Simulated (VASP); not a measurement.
# P (Pm-3m) in VASP: further runs

Runs on P. Level: PBEsol. Tasks: single point, relaxation of cell and atoms.

Everything below comes from runs of VASP 6.6.1. Logs are shortened: lines on timing, memory, paths and dates and some standing lists are left out, and cuts for length are marked.

**1. The cell of the first run**

It takes space group Pm-3m (No. 221, cubic). The conventional cell has a = 2.422 Å, b = 2.422 Å, c = 2.422 Å, α = 90.00°, β = 90.00°, γ = 90.00°. Within 3.2 Å of P (site symmetry m-3m) lie 6 P at 2.42 Å.

This isn't the form of P at room conditions, which is orthorhombic.

**2. Single point, PBEsol**

The input, INCAR:

```
SYSTEM = P
  PREC = Accurate
  ENCUT = 500
  EDIFF = 1E-6
  ISMEAR = 0
  SIGMA = 0.1
  LREAL = .False.
  LASPH = .True.
  NELM = 120
  ALGO = Normal
  ISIF = 2
  LWAVE = .False.
  LCHARG = .False.
  GGA = PS
  NBANDS = 8
  GGA_COMPAT = .False.
```

The input, KPOINTS:

```
regular mesh
0
Gamma
  18 18 18
  0 0 0
```

The input, POSCAR:

```
P
1.0
    2.4215318979      0.0000000000      0.0000000000
    0.0000000000      2.4215318979      0.0000000000
    0.0000000000      0.0000000000      2.4215591247
P
1
Direct
    0.0000000000      0.0000000000      0.0000000000
```

Potentials or basis: VASP PAW PBE potentials, release 64 (P).

The run is started by

```sh
cat potpaw_PBE.64/P/POTCAR > POTCAR
mpirun -np 1 vasp_std > vasp.out
```

OUTCAR:

```text
SYSTEM = P
   PREC = Accurate
   ENCUT = 500
   EDIFF = 1E-6
   ISMEAR = 0
   LREAL = .False.
   LASPH = .True.
   NELM = 120
   ISIF = 2
   GGA = PS

 ion  position               nearest neighbor table
   1  0.000  0.000  0.000-

  LATTYP: Found a simple tetragonal cell.
 ALAT       =     2.4215318979
 C/A-ratio  =     1.0000112436

  Lattice vectors:

 A1 = (   2.4215318979,   0.0000000000,   0.0000000000)
 A2 = (   0.0000000000,   2.4215318979,   0.0000000000)
 A3 = (   0.0000000000,   0.0000000000,   2.4215591247)

Analysis of symmetry for initial positions (statically):
=====================================================================
 Subroutine PRICEL returns:
 Original cell was already a primitive cell.

 Routine SETGRP: Setting up the symmetry group for a
 simple tetragonal supercell.

 Subroutine GETGRP returns: Found 16 space group operations
 (whereof 16 operations were pure point group operations)
 out of a pool of 16 trial point group operations.

The static configuration has the point symmetry D_4h.

Analysis of symmetry for dynamics (positions and initial velocities):
=====================================================================
 Subroutine PRICEL returns:
 Original cell was already a primitive cell.

 Routine SETGRP: Setting up the symmetry group for a
 simple tetragonal supercell.

 Subroutine GETGRP returns: Found 16 space group operations
 (whereof 16 operations were pure point group operations)
 out of a pool of 16 trial point group operations.

The dynamic configuration has the point symmetry D_4h.

 Subroutine INISYM returns: Found 16 space group operations
 (whereof 16 operations are pure point group operations),
 and found     1 'primitive' translations

----------------------------------------------------------------------------------------

                                     Primitive cell

  volume of cell :      14.1996

  direct lattice vectors                    reciprocal lattice vectors
     2.421531898  0.000000000  0.000000000     0.412961729  0.000000000  0.000000000
     0.000000000  2.421531898  0.000000000     0.000000000  0.412961729  0.000000000
     0.000000000  0.000000000  2.421559125     0.000000000  0.000000000  0.412957086

  length of vectors
     2.421531898  2.421531898  2.421559125     0.412961729  0.412961729  0.412957086

  position of ions in fractional coordinates (direct lattice)
     0.000000000  0.000000000  0.000000000

  ion indices of the primitive-cell ions
   primitive index   ion index
                 1           1

----------------------------------------------------------------------------------------

 KPOINTS: regular mesh

Automatic generation of k-mesh.
 Grid dimensions read from file:
 generate k-points for:   18   18   18

 Generating k-lattice:

  Cartesian coordinates                     Fractional coordinates (reciprocal lattice)
     0.022942318  0.000000000  0.000000000     0.055555556  0.000000000  0.000000000
     0.000000000  0.022942318  0.000000000     0.000000000  0.055555556  0.000000000
     0.000000000  0.000000000  0.022942060     0.000000000  0.000000000  0.055555556

  Length of vectors
     0.022942318  0.022942318  0.022942060

  Shift w.r.t. Gamma in fractional coordinates (k-lattice)
     0.000000000  0.000000000  0.000000000

 Subroutine IBZKPT returns following result:
 ===========================================

 Found    550 irreducible k-points:

 Following reciprocal coordinates:
            Coordinates               Weight
  0.000000  0.000000  0.000000      1.000000
  0.055556  0.000000  0.000000      4.000000
  0.111111  0.000000  0.000000      4.000000
  0.166667  0.000000  0.000000      4.000000
  0.222222  0.000000  0.000000      4.000000
  0.277778  0.000000  0.000000      4.000000
[... 16 lines left out ...]
  0.277778  0.111111  0.000000      8.000000
  0.333333  0.111111  0.000000      8.000000
 [... further k-points ...]
   k-points           NKPTS =    550   k-points in BZ     NKDIM =    550   number of bands    NBANDS=      8
   number of dos      NEDOS =    301   number of ions     NIONS =      1
   total plane-waves  NPLWV =   5832
   dimension x,y,z NGX =    18 NGY =   18 NGZ =   18
   dimension x,y,z NGXF=    36 NGYF=   36 NGZF=   36
   ions per type =               1
   NGX,Y,Z   is equivalent  to a cutoff of  12.36, 12.36, 12.36 a.u.
   NGXF,Y,Z  is equivalent  to a cutoff of  24.72, 24.72, 24.71 a.u.
 SYSTEM =  P
   PREC   = accura    normal or accurate (medium, high low for compatibility)
   ISTART =      0    job   : 0-new  1-cont  2-samecut
   ICHARG =      2    charge: 1-file 2-atom 10-const
   ISPIN  =      1    spin polarized calculation?
   LNONCOLLINEAR =      F non collinear calculations
   LSORBIT =      F    spin-orbit coupling
   LASPH  =      T    aspherical Exc in radial PAW
   ENCUT  =  500.0 eV  36.75 Ry    6.06 a.u.   4.42  4.42  4.42*2*pi/ulx,y,z
   NELM   =    120;   NELMIN=  2; NELMDL= -5     # of ELM steps
   EDIFF  = 0.1E-05   stopping-criterion for ELM
   LREAL  =      F    real-space projection
   EDIFFG = 0.1E-04   stopping-criterion for IOM
   NSW    =      0    number of steps for IOM
   IBRION =     -1    ionic relax: 0-MD 1-quasi-New 2-CG
   NFREE  =      0    steps in history (QN), initial steepest desc. (CG)
   ISIF   =      2    stress and relaxation
   ISYM   =      2    0-nonsym 1-usesym 2-fastsym
   POTIM  = 0.5000    time-step for ionic-motion
   TEBEG  =    0.0;   TEEND  =   0.0 temperature during run
   PSTRESS=    0.0 pullay stress
   NELECT =       5.0000    total number of electrons
   NUPDOWN=      -1.0000    fix difference up-down
   EMIN   =  10.00;   EMAX   =-10.00  energy-range for DOS
   EFERMI =   0.00;   METHOD = LEGACY
   ISMEAR =     0;   SIGMA  =   0.10  broadening in eV -4-tet -1-fermi 0-gaus
   EFERMI_NEDOS =   21; number of points for ismear=-14 and -15
   IALGO  =     38    algorithm
   IMIX   =      4    mixing-type and parameters
     AMIX     =   0.40;   BMIX     =  1.00
     AMIX_MAG =   1.60;   BMIX_MAG =  1.00
  volume/ion in A,a.u.               =      14.20        95.82
  Fermi-wavevector in a.u.,A,eV,Ry     =   1.156040  2.184600 18.183226  1.336429
  Thomas-Fermi vector in A             =   2.292664
   LORBIT       =      0    0 simple, 1 ext, 2 COOP (PROOUT), +10 PAW based schemes
   GGA     = PS    functional components
   LHFCALC =     F    Hartree Fock is set to
   AEXX    =    0.0000 exact exchange contribution
   IVDW    =     0    specifies the selected vdW correction
   LEPSILON=     F    determine dielectric tensor
   LRPA    =     F    only Hartree local field effects (RPA)
 non-spin polarized calculation
 Gauss-broadening in eV      SIGMA  =   0.10
  energy-cutoff  :      500.00
  volume of cell :       14.20
 maximum number of plane-waves:       380
 NGX is ok and might be reduce to    18

 number of electron       4.9999997 magnetization

 Free energy of the ion-electron system (eV)
  ---------------------------------------------------
  ext. energy  EPLUGINS =         0.00000000
  ---------------------------------------------------
  free energy    TOTEN  =        -5.76540912 eV

  energy without entropy =       -5.76330193  energy(sigma->0) =       -5.76435553

 E-fermi :   9.8704     XC(G=0): -11.4873

 val. band max:        9.8422698769   @ k =   0.1667   0.1111   0.0556
 cond. band min:       9.9275504207   @ k =   0.2778   0.2778   0.5000
 fundamental gap:      0.0852805437
 Fermi energy:         9.8703531784

 k-point     1 :       0.0000    0.0000    0.0000
  band No.  band energies     occupation
      1      -6.8176      2.00000
      2      15.0991      0.00000
      3      15.0996      0.00000
      4      15.0996      0.00000
      5      16.7564      0.00000
      6      16.7566      0.00000
      7      24.3251      0.00000
      8      34.7945      0.00000

 k-point     2 :       0.0556    0.0000    0.0000
  band No.  band energies     occupation
      1      -6.7455      2.00000
      2      13.6635      0.00000
      3      15.1562      0.00000
      4      15.1567      0.00000
      5      16.8143      0.00000
      6      18.1027      0.00000
      7      24.5737      0.00000
      8      34.2237      0.00000

 k-point     3 :       0.1111    0.0000    0.0000
  band No.  band energies     occupation
      1      -6.5300      2.00000
      2      11.6419      0.00000
      3      15.3263      0.00000
      4      15.3268      0.00000
      5      16.9857      0.00000
      6      19.7992      0.00000
      7      25.3616      0.00000
      8      32.8797      0.00000

 k-point     4 :       0.1667    0.0000    0.0000
  band No.  band energies     occupation
      1      -6.1728      2.00000
      2       9.6315      1.99927
      3      15.6050      0.00000
      4      15.6055      0.00000
      5      17.2631      0.00000
      6      21.1809      0.00000
      7      26.7071      0.00000
      8      31.2580      0.00000

 k-point     5 :       0.2222    0.0000    0.0000
  band No.  band energies     occupation
      1      -5.6781      2.00000
      2       7.7018      2.00000
      3      15.9836      0.00000
      4      15.9841      0.00000
      5      17.6327      0.00000
      6      22.2716      0.00000
      7      28.3801      0.00000
      8      29.6091      0.00000

 k-point     6 :       0.2778    0.0000    0.0000
  band No.  band energies     occupation
      1      -5.0533      2.00000
      2       5.8851      2.00000
      3      16.4459      0.00000
      4      16.4464      0.00000
      5      18.0703      0.00000
      6      23.2311      0.00000
      7      28.0499      0.00000
      8      28.0504      0.00000

 k-point     7 :       0.3333    0.0000    0.0000
  band No.  band energies     occupation
      1      -4.3140      2.00000
      2       4.2097      2.00000
      3      16.9613      0.00000
      4      16.9618      0.00000
      5      18.5368      0.00000
      6      24.1748      0.00000
      7      26.6561      0.00000
      8      26.6565      0.00000
[... 133 lines left out ...]
 k-point    20 :       0.1111    0.1111    0.0000
  band No.  band energies     occupation
      1      -6.2426      2.00000
      2      11.3982      0.00000
      3      12.5012      0.00000
      4      15.5527      0.00000
      5      18.7158      0.00000
      6      21.4782      0.00000
      7      25.9681      0.00000
      8      30.8656      0.00000

 k-point    21 :       0.1667    0.1111    0.0000
  band No.  band energies     occupation
      1      -5.8857      2.00000
      2       9.7906      1.74037
      3      12.4143      0.00000
      4      15.8304      0.00000
      5      19.1892      0.00000
      6      22.8864      0.00000
      7      26.6646      0.00000
      8      29.5385      0.00000

 k-point    22 :       0.2222    0.1111    0.0000
  band No.  band energies     occupation
      1      -5.3913      2.00000
      2       7.9230      2.00000
      3      12.7673      0.00000
      4      16.2075      0.00000
      5      19.6431      0.00000
      6      23.9147      0.00000
      7      26.6076      0.00000
      8      29.5272      0.00000

 k-point    23 :       0.2778    0.1111    0.0000
  band No.  band energies     occupation
      1      -4.7669      2.00000
      2       6.1287      2.00000
      3      13.2475      0.00000
      4      16.6679      0.00000
      5      20.1330      0.00000
      6      24.1847      0.00000
      7      26.0139      0.00000
      8      28.2603      0.00000

 k-point    24 :       0.3333    0.1111    0.0000
  band No.  band energies     occupation
      1      -4.0279      2.00000
      2       4.4642      2.00000
      3      13.7974      0.00000
      4      17.1808      0.00000
      5      20.6352      0.00000
      6      23.3395      0.00000
      7      26.3762      0.00000
      8      26.8725      0.00000

 [... further k-points ...]

------------------------ aborting loop because EDIFF is reached ----------------------------------------

  FORCE on cell =-STRESS in cart. coord.  units (eV):
  Direction    XX          YY          ZZ          XY          YZ          ZX
  --------------------------------------------------------------------------------------
  -------------------------------------------------------------------------------------
  Total        0.0096940      0.0096940      0.0095725      0.0000000      0.0000000      0.0000000
  in kB        1.0937973      1.0937973      1.0800924      0.0000000      0.0000000      0.0000000
  external PRESSURE =       1.0892290 kB  Pullay stress =       0.0000000 kB

 VOLUME and BASIS-vectors are now :
 -----------------------------------------------------------------------------
  energy-cutoff  :      500.00
  volume of cell :       14.20
      direct lattice vectors                 reciprocal lattice vectors
     2.421531898  0.000000000  0.000000000     0.412961729  0.000000000  0.000000000
     0.000000000  2.421531898  0.000000000     0.000000000  0.412961729  0.000000000
     0.000000000  0.000000000  2.421559125     0.000000000  0.000000000  0.412957086

 POSITION                                       TOTAL-FORCE (eV/Angst)
 -----------------------------------------------------------------------------------
      0.00000      0.00000      0.00000         0.000000      0.000000      0.000000
 -----------------------------------------------------------------------------------
    total drift:                                0.000000      0.000000      0.000000

  FREE ENERGIE OF THE ION-ELECTRON SYSTEM (eV)
  ---------------------------------------------------
  free  energy   TOTEN  =        -5.7654091207 eV

  energy  without entropy=       -5.7633019321  energy(sigma->0) =       -5.76435553
```

Wall time 29 s (1 thread of Intel Xeon (Emerald Rapids), shared host); peak memory 0.15 GiB.

Results:

* Free energy: -5.7654 eV
* Pressure: 0.1 GPa
* Band gap on the k mesh: zero (an odd number of electrons rules out a gap without spin polarisation)

Caveat: the PAW data sets were made with another functional, which shifts forces and pressure a little; an odd number of electrons without spin polarisation forces a metal; a magnetic or distorted state may lie lower.

**3. Relaxation of cell and atoms, PBEsol**

This run uses another cell than the first one, of 13.95 Å³/atom.

The input, INCAR:

```
SYSTEM = P
PREC = Accurate
ENCUT = 500
EDIFF = 1E-7
ISMEAR = 0
SIGMA = 0.1
LREAL = .FALSE.
LASPH = .TRUE.
NELM = 120
ALGO = Normal
ISIF = 3
LWAVE = .FALSE.
LCHARG = .FALSE.
GGA = PS
IBRION = 2
NSW = 70
EDIFFG = -0.005
GGA_COMPAT = .FALSE.
NELMIN = 4
```

The input, KPOINTS:

```
Automatic mesh
0
G
  18 18 18
  0 0 0
```

The input, POSCAR:

```
P
1.0
    2.4072602641      0.0000000000      0.0000000000
    0.0000000000      2.4072602641      0.0000000000
    0.0000000000      0.0000000000      2.4073686090
P
1
Direct
    0.0000000000      0.0000000000      0.0000000000
```

Potentials or basis: VASP PAW PBE potentials, release 64 (P).

The run is started by

```sh
cat potpaw_PBE.64/P/POTCAR > POTCAR
mpirun -np 1 vasp_std > vasp.out
```

Run time: 52 s. Hardware: 1 thread of Intel Xeon (Emerald Rapids), shared host; peak memory 0.15 GiB.

Results (log left out):

| Quantity | Value |
| --- | --- |
| Free energy | -5.7653 eV |
| Relaxed volume | 14.21 Å³/atom |
| Relaxed cell | a = 2.422 Å, b = 2.422 Å, c = 2.422 Å, α = 90.00°, β = 90.00°, γ = 90.00° |
| Space group after relaxing (to 0.1 Å) | Pm-3m (No. 221) |
| Energy gained by relaxing | 1.7 meV/atom |
| Ionic steps | 3 |
| Pressure after relaxing | 0.0 GPa |
| Band gap on the k mesh | zero (an odd number of electrons rules out a gap without spin polarisation) |

The path:
| step | energy change (eV) | largest force (eV/Å) | pressure (GPa) | volume (Å³) |
| --- | --- | --- | --- | --- |
| 1 | 0.0000 | 0.0000 | 2.20 | 13.95 |
| 2 | -0.0013 | 0.0000 | -0.99 | 14.34 |
| 3 | -0.0017 | 0.0000 | 0.02 | 14.21 |

Final structure:
```
P
1.0
     2.42216    0.00000    0.00000
     0.00000    2.42216    0.00000
     0.00000    0.00000    2.42222
P
1
Direct
  0.00000 0.00000 0.00000
```

Levels at points of the mesh, in eV from the Fermi level:
| k point | band 1 | band 2 | band 3 | band 4 | band 5 | band 6 |
| --- | --- | --- | --- | --- | --- | --- |
| (0.00, 0.00, 0.00) | -16.68 | 5.22 | 5.23 | 5.23 | 6.89 | 6.89 |
| (0.50, 0.00, 0.00) | -12.20 | -8.84 | 8.16 | 8.16 | 9.54 | 14.55 |
| (0.50, 0.50, 0.00) | -7.35 | -5.32 | -5.32 | 0.81 | 10.87 | 17.18 |
| (0.00, 0.00, 0.50) | -12.20 | -8.84 | 8.16 | 8.16 | 9.54 | 14.55 |
| (0.50, 0.00, 0.50) | -7.35 | -5.32 | -5.32 | 0.81 | 10.88 | 17.18 |
| (0.50, 0.50, 0.50) | -2.11 | -2.11 | -2.11 | -1.26 | 4.64 | 4.64 |

Caveat: the PAW data sets were made with another functional, which shifts forces and pressure a little; an odd number of electrons without spin polarisation forces a metal; a magnetic or distorted state may lie lower. Zero-point motion and thermal expansion aren't in these numbers.

The gap in the log of VASP goes by the Fermi energy; the results here count the filled bands.